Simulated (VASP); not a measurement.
# Sb (I4/mmm) in VASP: further runs, part 2 of 2

VASP 6.6.1.

## Step 3: Electric field gradients, PBEsol (21.57 Å³/atom)

The input, INCAR:

```
SYSTEM = Sb
PREC = Accurate
ENCUT = 520
EDIFF = 1E-8
ISMEAR = -1
SIGMA = 0.03
LREAL = .False.
LASPH = .True.
NELM = 60
ALGO = Normal
ISIF = 2
LWAVE = .False.
LCHARG = .False.
GGA = PS
LEFG = .True.
ISYM = 0
NBANDS = 8
```

The input, KPOINTS:

```
regular mesh
0
Gamma
  13 13 15
  0 0 0
```

The input, POSCAR:

```
Sb
1.0
   -1.4846596688      1.4846596688      2.4464823777
    1.4846596688     -1.4846596688      2.4464823777
    1.4846596688      1.4846596688     -2.4464823777
Sb
1
Direct
    0.0000000000      0.0000000000      0.0000000000
```

Potentials or basis: VASP PAW PBE potentials, release 64 (Sb).

On the command line:

```sh
$ cat potpaw_PBE.64/Sb/POTCAR > POTCAR
$ mpirun -np 1 vasp_std > vasp.out
```

OUTCAR:

```text
SYSTEM = Sb
   PREC = Accurate
   ENCUT = 520
   EDIFF = 1E-8
   ISMEAR = -1
   LREAL = .False.
   LASPH = .True.
   NELM = 60
   ISIF = 2
   GGA = PS
   ISYM = 0

 ion  position               nearest neighbor table
   1  0.000  0.000  0.000-

IMPORTANT INFORMATION: All symmetrisations will be switched off!
NOSYMM: (Re-)initialisation of all symmetry stuff for point group C_1.

----------------------------------------------------------------------------------------

                                     Primitive cell

  volume of cell :      21.5703

  direct lattice vectors                    reciprocal lattice vectors
    -1.484659669  1.484659669  2.446482378     0.000000000  0.336777519  0.204375067
     1.484659669 -1.484659669  2.446482378     0.336777519  0.000000000  0.204375067
     1.484659669  1.484659669 -2.446482378     0.336777519  0.336777519  0.000000000

[... 432 lines left out ...]

 VOLUME and BASIS-vectors are now :
 -----------------------------------------------------------------------------
  energy-cutoff  :      520.00
  volume of cell :       21.57
      direct lattice vectors                 reciprocal lattice vectors
    -1.484659669  1.484659669  2.446482378     0.000000000  0.336777519  0.204375067
     1.484659669 -1.484659669  2.446482378     0.336777519  0.000000000  0.204375067
     1.484659669  1.484659669 -2.446482378     0.336777519  0.336777519  0.000000000

 POSITION                                       TOTAL-FORCE (eV/Angst)
 -----------------------------------------------------------------------------------
      0.00000      0.00000      0.00000        -0.000000      0.000000     -0.000000
 -----------------------------------------------------------------------------------
    total drift:                               -0.000000      0.000000     -0.000000

  FREE ENERGIE OF THE ION-ELECTRON SYSTEM (eV)
  ---------------------------------------------------
  free  energy   TOTEN  =        -4.0506884916 eV

  energy  without entropy=       -4.0488501528  energy(sigma->0) =       -4.04976932

 Electric field gradients (V/A^2)
---------------------------------------------------------------------
 ion       V_xx      V_yy      V_zz      V_xy      V_xz      V_yz
---------------------------------------------------------------------
   1     -19.218   -19.218    38.436     3.659     0.764     0.764
---------------------------------------------------------------------

 Electric field gradients after diagonalization (V/A^2)
 (convention: |V_zz| > |V_xx| > |V_yy|)
----------------------------------------------------------------------
 ion       V_xx      V_yy      V_zz     asymmetry (V_yy - V_xx)/ V_zz
----------------------------------------------------------------------
   1     -22.877   -15.580    38.457       0.190
----------------------------------------------------------------------

           NMR quadrupolar parameters

 Cq : quadrupolar parameter    Cq=e*Q*V_zz/h
 eta: asymmetry parameters     (V_yy - V_xx)/ V_zz
 Q  : nuclear electric quadrupole moment in mb (millibarn)
----------------------------------------------------------------------
 ion       Cq(MHz)       eta       Q (mb)
----------------------------------------------------------------------
   1       0.093       0.190       1.000
----------------------------------------------------------------------
```

OSZICAR:

```text
N       E                     dE             d eps       ncg     rms          rms(c)
DAV:   1     0.513178315383E+01    0.51318E+01   -0.17603E+03 20696   0.420E+02
DAV:   2    -0.397415536245E+01   -0.91059E+01   -0.87295E+01 28480   0.555E+01
DAV:   3    -0.406101781367E+01   -0.86862E-01   -0.86131E-01 24696   0.605E+00
DAV:   4    -0.406122571713E+01   -0.20790E-03   -0.20790E-03 31536   0.347E-01
DAV:   5    -0.406122606856E+01   -0.35144E-06   -0.35187E-06 25728   0.902E-03    0.259E+00
DAV:   6    -0.405465159833E+01    0.65745E-02   -0.71462E-04 28304   0.130E-01    0.154E+00
DAV:   7    -0.405069926939E+01    0.39523E-02   -0.16831E-03 23568   0.197E-01    0.287E-02
DAV:   8    -0.405068899536E+01    0.10274E-04   -0.48545E-05 28272   0.482E-02    0.723E-03
DAV:   9    -0.405068881412E+01    0.18124E-06   -0.89405E-07 29120   0.659E-03    0.351E-03
DAV:  10    -0.405068853615E+01    0.27798E-06   -0.33661E-08 27128   0.110E-03    0.448E-04
DAV:  11    -0.405068850912E+01    0.27032E-07   -0.19031E-09 20768   0.266E-04    0.609E-05
DAV:  12    -0.405068848939E+01    0.19726E-07   -0.87338E-11 12768   0.688E-05    0.176E-05
DAV:  13    -0.405068849156E+01   -0.21752E-08   -0.73871E-12 11608   0.221E-05
   1 F= -.40506885E+01 E0= -.40497693E+01  d E =-.183834E-02
```

It took 51 s on 1 thread of Intel Xeon 6975P-C (Granite Rapids), shared host; peak memory 0.32 GiB.

What came out:

| Property | Result |
| --- | --- |
| Free energy | -4.0507 eV |
| Pressure | 21.3 GPa |
| Band gap on the k mesh | zero (an odd number of electrons rules out a gap without spin polarisation) |
| Largest electric field gradient by atom | Sb +38.5 V/Å² |

Levels at points of the mesh, in eV from the Fermi level:
```
           k point  band 1  band 2  band 3  band 4  band 5  band 6
(0.00, 0.00, 0.00)  -14.95    6.87    7.08    7.09   10.32   10.42
```

Electric field gradients, principal values (V/Å²):
```tsv
atom	least	middle	greatest (by size)
1 Sb	-15.580	-22.877	38.457
```

Caveat: the cell stands under pressure; without QUAD_EFG the Cq values of the log hold for a quadrupole moment of 1 mb, not for the nuclei; the PAW data sets were made with another functional, which shifts forces and pressure a little; spin-orbit coupling is left out, which moves the levels of the heavy elements; an odd number of electrons without spin polarisation forces a metal; a magnetic or distorted state may lie lower.

## Step 4: Electric field gradients, PBEsol (22.24 Å³/atom)

This run uses another cell than the first one, of 22.24 Å³/atom.

The input, INCAR:

```
SYSTEM = Sb
  ALGO = Normal
  EDIFF = 1E-8
  ENCUT = 520
  GGA = PS
  ISIF = 2
  ISMEAR = -1
  ISYM = 0
  LASPH = .TRUE.
  LCHARG = .FALSE.
  LEFG = .TRUE.
  LREAL = .FALSE.
  LWAVE = .FALSE.
  NBANDS = 8
  NELM = 80
  PREC = Accurate
  SIGMA = 0.03
```

The input, KPOINTS:

```
k-points
0
G
  13 13 15
  0 0 0
```

The input, POSCAR:

```
Sb
1.0
   -1.4999665176      1.4999665176      2.4717056237
    1.4999665176     -1.4999665176      2.4717056237
    1.4999665176      1.4999665176     -2.4717056237
Sb
1
Direct
    0.0000000000      0.0000000000      0.0000000000
```

Potentials or basis: VASP PAW PBE potentials, release 64 (Sb).

On the command line:

```sh
$ cat potpaw_PBE.64/Sb/POTCAR > POTCAR
$ mpirun -np 1 vasp_std > vasp.out
```

OUTCAR:

```text
SYSTEM = Sb
   EDIFF = 1E-8
   ENCUT = 520
   GGA = PS
   ISIF = 2
   ISMEAR = -1
   ISYM = 0
   LASPH = .TRUE.
   LREAL = .FALSE.
   NELM = 80
   PREC = Accurate

 ion  position               nearest neighbor table
   1  0.000  0.000  0.000-

IMPORTANT INFORMATION: All symmetrisations will be switched off!
NOSYMM: (Re-)initialisation of all symmetry stuff for point group C_1.

----------------------------------------------------------------------------------------
[... 456 lines left out ...]
    total drift:                                0.000000     -0.000000     -0.000000

  FREE ENERGIE OF THE ION-ELECTRON SYSTEM (eV)
  ---------------------------------------------------
  free  energy   TOTEN  =        -4.1304459954 eV

  energy  without entropy=       -4.1285121243  energy(sigma->0) =       -4.12947906

 Electric field gradients (V/A^2)
---------------------------------------------------------------------
 ion       V_xx      V_yy      V_zz      V_xy      V_xz      V_yz
---------------------------------------------------------------------
   1     -20.611   -20.611    41.223     3.937    -0.116    -0.116
---------------------------------------------------------------------

 Electric field gradients after diagonalization (V/A^2)
 (convention: |V_zz| > |V_xx| > |V_yy|)
----------------------------------------------------------------------
 ion       V_xx      V_yy      V_zz     asymmetry (V_yy - V_xx)/ V_zz
----------------------------------------------------------------------
   1     -24.548   -16.675    41.223       0.191
----------------------------------------------------------------------

           NMR quadrupolar parameters

 Cq : quadrupolar parameter    Cq=e*Q*V_zz/h
 eta: asymmetry parameters     (V_yy - V_xx)/ V_zz
 Q  : nuclear electric quadrupole moment in mb (millibarn)
----------------------------------------------------------------------
 ion       Cq(MHz)       eta       Q (mb)
----------------------------------------------------------------------
   1       0.100       0.191       1.000
----------------------------------------------------------------------
```

OSZICAR:

```text
N       E                     dE             d eps       ncg     rms          rms(c)
DAV:   1     0.501736754786E+01    0.50174E+01   -0.17431E+03 20688   0.417E+02
DAV:   2    -0.405232260823E+01   -0.90697E+01   -0.87545E+01 28400   0.553E+01
DAV:   3    -0.413976278536E+01   -0.87440E-01   -0.86950E-01 24696   0.608E+00
DAV:   4    -0.413998588958E+01   -0.22310E-03   -0.22309E-03 31376   0.362E-01
DAV:   5    -0.413998626007E+01   -0.37049E-06   -0.37065E-06 25648   0.931E-03    0.243E+00
DAV:   6    -0.413402624613E+01    0.59600E-02   -0.86571E-04 27768   0.141E-01    0.144E+00
DAV:   7    -0.413045645567E+01    0.35698E-02   -0.19886E-03 23304   0.212E-01    0.290E-02
DAV:   8    -0.413044644620E+01    0.10009E-04   -0.50479E-05 29600   0.506E-02    0.713E-03
DAV:   9    -0.413044629017E+01    0.15603E-06   -0.77253E-07 27712   0.620E-03    0.353E-03
DAV:  10    -0.413044605513E+01    0.23504E-06   -0.34602E-08 27872   0.107E-03    0.505E-04
DAV:  11    -0.413044601306E+01    0.42073E-07   -0.17692E-09 19120   0.265E-04    0.696E-05
DAV:  12    -0.413044599380E+01    0.19263E-07   -0.93768E-11 12632   0.713E-05    0.986E-06
DAV:  13    -0.413044599542E+01   -0.16200E-08   -0.79564E-12 11416   0.229E-05
   1 F= -.41304460E+01 E0= -.41294791E+01  d E =-.193387E-02
```

It took 50 s on 1 thread of Intel Xeon 6975P-C (Granite Rapids), shared host; peak memory 0.33 GiB.

Results:

| Quantity | Value |
| --- | --- |
| Free energy | -4.1304 eV |
| Pressure | 16.7 GPa |
| Band gap on the k mesh | zero (an odd number of electrons rules out a gap without spin polarisation) |
| Largest electric field gradient by atom | Sb +41.2 V/Å² |

Electric field gradients, principal values (V/Å²):
| atom | least | middle | greatest (by size) |
| --- | --- | --- | --- |
| 1 Sb | -16.675 | -24.548 | 41.223 |

Caveat: the cell stands under pressure; without QUAD_EFG the Cq values of the log hold for a quadrupole moment of 1 mb, not for the nuclei; the PAW data sets were made with another functional, which shifts forces and pressure a little; spin-orbit coupling is left out, which moves the levels of the heavy elements; an odd number of electrons without spin polarisation forces a metal; a magnetic or distorted state may lie lower.
